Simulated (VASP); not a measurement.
# TeW2Se3 (an interface model) in VASP: single point with PBEsol+D3(BJ)

Aim: the single point of TeW2Se3 (an interface model) with PBEsol+D3(BJ).

All numbers are computed with VASP 6.6.1; they aren't measurements. Logs are shortened: lines on timing, memory, paths and dates and some standing lists are left out, and cuts for length are marked.

### 1 The cell of the first run

The cell holds layers of an interface, 6 atoms: a = 3.240 Å, b = 3.240 Å, c = 25.040 Å, α = 90.00°, β = 90.00°, γ = 120.00°.

### 2 Single point, PBEsol+D3(BJ)

The input, INCAR:

```
PREC     = Accurate       # precision mode
ENCUT    = 400            # plane-wave cutoff, eV
EDIFF    = 1E-6           # SCF threshold, eV
ISMEAR   = 0              # smearing method
SIGMA    = 0.04           # smearing width, eV
LREAL    = False          # projectors in reciprocal space
LASPH    = True           # aspherical terms in the spheres
NELM     = 120            # most SCF steps
ALGO     = Normal         # electronic algorithm
ISIF     = 2              # what is computed and relaxed
LWAVE    = False          # write WAVECAR
LCHARG   = False          # write CHGCAR
LDIPOL   = True         
IDIPOL   = 3            
DIPOL    = 0.5 0.5 0.498
GGA      = PS             # functional
IVDW     = 12             # dispersion correction
NBANDS   = 35             # bands
GGA_COMPAT= False        
NELMDL   = -8
```

The input, KPOINTS:

```
Automatic mesh
0
Gamma
  12 12 1
```

The input, POSCAR:

```
TeW2Se3
1.0
    3.2404359656      0.0000000000      0.0000000000
   -1.6202179828      2.8062998655      0.0000000000
    0.0000000000      0.0000000000     25.0400000000
Se W Te
3 2 1
Direct
    0.6666666667      0.3333333333      0.3059996512
    0.6666666667      0.3333333333      0.4401339942
    0.3333333333      0.6666666667      0.5536127756
    0.3333333333      0.6666666667      0.3730422075
    0.6666666667      0.3333333333      0.6202254715
    0.3333333333      0.6666666667      0.6970018744
```

Potentials or basis: VASP PAW PBE potentials, release 64 (Se, W_sv, Te).

Launch:

```sh
$ cat potpaw_PBE.64/Se/POTCAR potpaw_PBE.64/W_sv/POTCAR potpaw_PBE.64/Te/POTCAR > POTCAR
$ mpirun -np 1 vasp_std > vasp.out
```

OUTCAR:

```text
PREC = Accurate
   ENCUT = 400
   EDIFF = 1E-6
   ISMEAR = 0
   LREAL = False
   LASPH = True
   NELM = 120
   ISIF = 2
   GGA = PS
   IVDW = 12
   NELMDL = -8
 IVDW          = 12

 ion  position               nearest neighbor table
   1  0.667  0.333  0.306-   4 2.51   4 2.51   4 2.51
   2  0.667  0.333  0.440-   4 2.51   4 2.51   4 2.51
   3  0.333  0.667  0.554-   5 2.51   5 2.51   5 2.51
   4  0.333  0.667  0.373-   1 2.51   1 2.51   1 2.51   2 2.51   2 2.51   2 2.51
   5  0.667  0.333  0.620-   3 2.51   3 2.51   3 2.51   6 2.68   6 2.68   6 2.68
   6  0.333  0.667  0.697-   5 2.68   5 2.68   5 2.68

  LATTYP: Found a hexagonal cell.
 ALAT       =     3.2404359656
 C/A-ratio  =     7.7273552898

  Lattice vectors:

 A1 = (   3.2404359656,   0.0000000000,   0.0000000000)
 A2 = (  -1.6202179828,   2.8062998655,   0.0000000000)
 A3 = (   0.0000000000,   0.0000000000,  25.0400000000)

Analysis of symmetry for initial positions (statically):
=====================================================================
 Subroutine PRICEL returns:
 Original cell was already a primitive cell.

 Routine SETGRP: Setting up the symmetry group for a
 hexagonal supercell.

 Subroutine GETGRP returns: Found  6 space group operations
 (whereof  6 operations were pure point group operations)
 out of a pool of 24 trial point group operations.

The static configuration has the point symmetry C_3v.

Analysis of symmetry for dynamics (positions and initial velocities):
=====================================================================
 Subroutine PRICEL returns:
 Original cell was already a primitive cell.

 Routine SETGRP: Setting up the symmetry group for a
 hexagonal supercell.

 Subroutine GETGRP returns: Found  6 space group operations
 (whereof  6 operations were pure point group operations)
 out of a pool of 24 trial point group operations.

The dynamic configuration has the point symmetry C_3v.

 Subroutine INISYM returns: Found  6 space group operations
 (whereof  6 operations are pure point group operations),
 and found     1 'primitive' translations

----------------------------------------------------------------------------------------

                                     Primitive cell

  volume of cell :     227.7046

  direct lattice vectors                    reciprocal lattice vectors
     3.240435966  0.000000000  0.000000000     0.308600451  0.178170553  0.000000000
    -1.620217983  2.806299866  0.000000000     0.000000000  0.356341107  0.000000000
     0.000000000  0.000000000 25.040000000     0.000000000  0.000000000  0.039936102

  length of vectors
     3.240435966  3.240435966 25.040000000     0.356341107  0.356341107  0.039936102

  position of ions in fractional coordinates (direct lattice)
     0.666666667  0.333333333  0.305999651
     0.666666667  0.333333333  0.440133994
     0.333333333  0.666666667  0.553612776
     0.333333333  0.666666667  0.373042207
     0.666666667  0.333333333  0.620225471
     0.333333333  0.666666667  0.697001874

  ion indices of the primitive-cell ions
   primitive index   ion index
                 1           1
                 2           2
                 3           3
                 4           4
                 5           5
                 6           6

----------------------------------------------------------------------------------------

 KPOINTS: Automatic mesh

Automatic generation of k-mesh.
 Grid dimensions read from file:
 generate k-points for:   12   12    1

 Generating k-lattice:

  Cartesian coordinates                     Fractional coordinates (reciprocal lattice)
     0.025716704  0.014847546  0.000000000     0.083333333  0.000000000  0.000000000
     0.000000000  0.029695092  0.000000000     0.000000000  0.083333333  0.000000000
     0.000000000  0.000000000  0.039936102     0.000000000  0.000000000  1.000000000

  Length of vectors
     0.029695092  0.029695092  0.039936102

  Shift w.r.t. Gamma in fractional coordinates (k-lattice)
     0.000000000  0.000000000  0.000000000

 Subroutine IBZKPT returns following result:
 ===========================================

 Found     19 irreducible k-points:

 Following reciprocal coordinates:
            Coordinates               Weight
  0.000000  0.000000  0.000000      1.000000
  0.083333  0.000000  0.000000      6.000000
  0.166667  0.000000  0.000000      6.000000
  0.250000  0.000000  0.000000      6.000000
  0.333333  0.000000  0.000000      6.000000
  0.416667  0.000000  0.000000      6.000000
[... 11 lines left out ...]
  0.333333  0.250000  0.000000     12.000000
  0.333333  0.333333  0.000000      2.000000
   k-points           NKPTS =     19   k-points in BZ     NKDIM =     19   number of bands    NBANDS=     35
   number of dos      NEDOS =    301   number of ions     NIONS =      6
   total plane-waves  NPLWV =  96768
   dimension x,y,z NGX =    24 NGY =   24 NGZ =  168
   dimension x,y,z NGXF=    48 NGYF=   48 NGZF=  336
   ions per type =               3   2   1
   NGX,Y,Z   is equivalent  to a cutoff of  12.31, 12.31, 11.15 a.u.
   NGXF,Y,Z  is equivalent  to a cutoff of  24.63, 24.63, 22.31 a.u.
 SYSTEM =  unknown system
   PREC   = accura    normal or accurate (medium, high low for compatibility)
   ISTART =      0    job   : 0-new  1-cont  2-samecut
   ICHARG =      2    charge: 1-file 2-atom 10-const
   ISPIN  =      1    spin polarized calculation?
   LNONCOLLINEAR =      F non collinear calculations
   LSORBIT =      F    spin-orbit coupling
   LASPH  =      T    aspherical Exc in radial PAW
   ENCUT  =  400.0 eV  29.40 Ry    5.42 a.u.   5.28  5.28 40.83*2*pi/ulx,y,z
   NELM   =    120;   NELMIN=  2; NELMDL= -8     # of ELM steps
   EDIFF  = 0.1E-05   stopping-criterion for ELM
   LREAL  =      F    real-space projection
   EDIFFG = 0.1E-04   stopping-criterion for IOM
   NSW    =      0    number of steps for IOM
   IBRION =     -1    ionic relax: 0-MD 1-quasi-New 2-CG
   NFREE  =      0    steps in history (QN), initial steepest desc. (CG)
   ISIF   =      2    stress and relaxation
   ISYM   =      2    0-nonsym 1-usesym 2-fastsym
   POTIM  = 0.5000    time-step for ionic-motion
   TEBEG  =    0.0;   TEEND  =   0.0 temperature during run
   PSTRESS=    0.0 pullay stress
   NELECT =      52.0000    total number of electrons
   NUPDOWN=      -1.0000    fix difference up-down
   EMIN   =  10.00;   EMAX   =-10.00  energy-range for DOS
   EFERMI =   0.00;   METHOD = LEGACY
   ISMEAR =     0;   SIGMA  =   0.04  broadening in eV -4-tet -1-fermi 0-gaus
   EFERMI_NEDOS =   21; number of points for ismear=-14 and -15
   IALGO  =     38    algorithm
   IMIX   =      4    mixing-type and parameters
     AMIX     =   0.40;   BMIX     =  1.00
     AMIX_MAG =   1.60;   BMIX_MAG =  1.00
  volume/ion in A,a.u.               =      37.95       256.10
  Fermi-wavevector in a.u.,A,eV,Ry     =   1.000657  1.890968 13.623716  1.001315
  Thomas-Fermi vector in A             =   2.133028
   LORBIT       =      0    0 simple, 1 ext, 2 COOP (PROOUT), +10 PAW based schemes
   GGA     = PS    functional components
   LHFCALC =     F    Hartree Fock is set to
   AEXX    =    0.0000 exact exchange contribution
   IVDW    =    12    specifies the selected vdW correction
   LEPSILON=     F    determine dielectric tensor
   LRPA    =     F    only Hartree local field effects (RPA)
 non-spin polarized calculation
 Gauss-broadening in eV      SIGMA  =   0.04
  energy-cutoff  :      400.00
  volume of cell :      227.70
 maximum number of plane-waves:      4168
 NGX is ok and might be reduce to    24
   NGX = 11   NGY = 11   NGZ = 81

 dipolmoment           0.000000      0.000000      0.000005 electrons x Angstroem

 number of electron      52.0000011 magnetization

 dipolmoment           0.000000      0.000000     -0.035367 electrons x Angstroem

 Free energy of the ion-electron system (eV)
  ---------------------------------------------------
  ext. energy  EPLUGINS =         0.00000000
  ---------------------------------------------------
  free energy    TOTEN  =       -45.11408921 eV

  energy without entropy =      -45.11408921  energy(sigma->0) =      -45.11408921

 E-fermi :   2.1874     XC(G=0):  -6.2890

 val. band max:        1.8580450112   @ k =   0.0000   0.0000   0.0000
 cond. band min:       2.7126032479   @ k =   0.1667   0.1667   0.0000
 fundamental gap:      0.8545582366
 Fermi energy:         2.1873788746

 k-point     1 :       0.0000    0.0000    0.0000
  band No.  band energies     occupation
      1     -72.3478      2.00000
      2     -72.1816      2.00000
      3     -36.6367      2.00000
      4     -36.5433      2.00000
      5     -36.4575      2.00000
      6     -36.4575      2.00000
[... 27 lines left out ...]
     34       5.9410      0.00000
     35       5.9410      0.00000

 k-point     2 :       0.0833    0.0000    0.0000
  band No.  band energies     occupation
      1     -72.3469      2.00000
      2     -72.1807      2.00000
      3     -36.6331      2.00000
      4     -36.5397      2.00000
      5     -36.4764      2.00000
      6     -36.4619      2.00000
[... 27 lines left out ...]
     34       5.5839      0.00000
     35       5.8075      0.00000

 k-point     3 :       0.1667    0.0000    0.0000
  band No.  band energies     occupation
      1     -72.3445      2.00000
      2     -72.1783      2.00000
      3     -36.6232      2.00000
      4     -36.5298      2.00000
      5     -36.5277      2.00000
      6     -36.4739      2.00000
[... 27 lines left out ...]
     34       5.7661      0.00000
     35       5.9382      0.00000
[... 533 lines left out ...]
 k-point    18 :       0.3333    0.2500    0.0000
  band No.  band energies     occupation
      1     -72.3335      2.00000
      2     -72.1674      2.00000
      3     -36.6856      2.00000
      4     -36.6027      2.00000
      5     -36.5773      2.00000
      6     -36.5069      2.00000
[... 27 lines left out ...]
     34       6.3726      0.00000
     35       7.0137      0.00000

 k-point    19 :       0.3333    0.3333    0.0000
  band No.  band energies     occupation
      1     -72.3331      2.00000
      2     -72.1669      2.00000
      3     -36.6639      2.00000
      4     -36.6360      2.00000
      5     -36.5755      2.00000
      6     -36.4842      2.00000
[... 27 lines left out ...]
     34       6.7051      0.00000
     35       6.8942      0.00000

------------------------ aborting loop because EDIFF is reached ----------------------------------------

 vacuum level on the upper side and lower side of the slab       (xc-potential included)        -0.456         0.195

 Edisp (eV)   -2.45987

 E8    (eV) :    -1.6995

  FORCE on cell =-STRESS in cart. coord.  units (eV):
  Direction    XX          YY          ZZ          XY          YZ          ZX
  --------------------------------------------------------------------------------------
  -------------------------------------------------------------------------------------
  Total       2.81477     2.81477     0.33603     0.00000     0.00000     0.00000
  in kB      19.80529    19.80529     2.36436     0.00000     0.00000     0.00000
  external pressure =       13.99 kB  Pullay stress =        0.00 kB

 VOLUME and BASIS-vectors are now :
 -----------------------------------------------------------------------------
  energy-cutoff  :      400.00
  volume of cell :      227.70
      direct lattice vectors                 reciprocal lattice vectors
     3.240435966  0.000000000  0.000000000     0.308600451  0.178170553  0.000000000
    -1.620217983  2.806299866  0.000000000     0.000000000  0.356341107  0.000000000
     0.000000000  0.000000000 25.040000000     0.000000000  0.000000000  0.039936102

 POSITION                                       TOTAL-FORCE (eV/Angst)
 -----------------------------------------------------------------------------------
      1.62022      0.93543      7.66223         0.000000     -0.000000     -0.065335
      1.62022      0.93543     11.02096         0.000000     -0.000000      0.062935
     -0.00000      1.87087     13.86246         0.000000     -0.000000     -0.060971
     -0.00000      1.87087      9.34098        -0.000000      0.000000     -0.000443
      1.62022      0.93543     15.53045        -0.000000      0.000000      0.019882
     -0.00000      1.87087     17.45293         0.000000     -0.000000      0.043932
 -----------------------------------------------------------------------------------
    total drift:                                0.000000      0.000000      0.000678

  FREE ENERGIE OF THE ION-ELECTRON SYSTEM (eV)
  ---------------------------------------------------
  free  energy   TOTEN  =       -47.5739622304 eV

  energy  without entropy=      -47.5739622304  energy(sigma->0) =      -47.57396223

 vacuum level on the upper side and lower side of the slab         5.952         6.597
```

It took 3.4 min on 1 thread of Intel Xeon 8481C, shared host; peak memory 0.36 GiB.

What came out:

| Property | Result |
| --- | --- |
| Free energy | -47.5740 eV |
| Largest force | 0.065 eV/Å |
| Band gap on the k mesh | 0.85 eV (least direct gap 1.60 eV) |
| Dispersion energy per atom | -0.410 eV |

Forces in eV/Å, atoms in the order of the input:
```
Se   0.000  0.000 -0.065
Se   0.000  0.000  0.063
Se   0.000  0.000 -0.061
W    0.000  0.000  0.000
W    0.000  0.000  0.020
Te   0.000  0.000  0.044
```

Caveat: the PAW data sets were made with another functional, which shifts forces and pressure a little; spin-orbit coupling is left out, which moves the levels of the heavy elements.
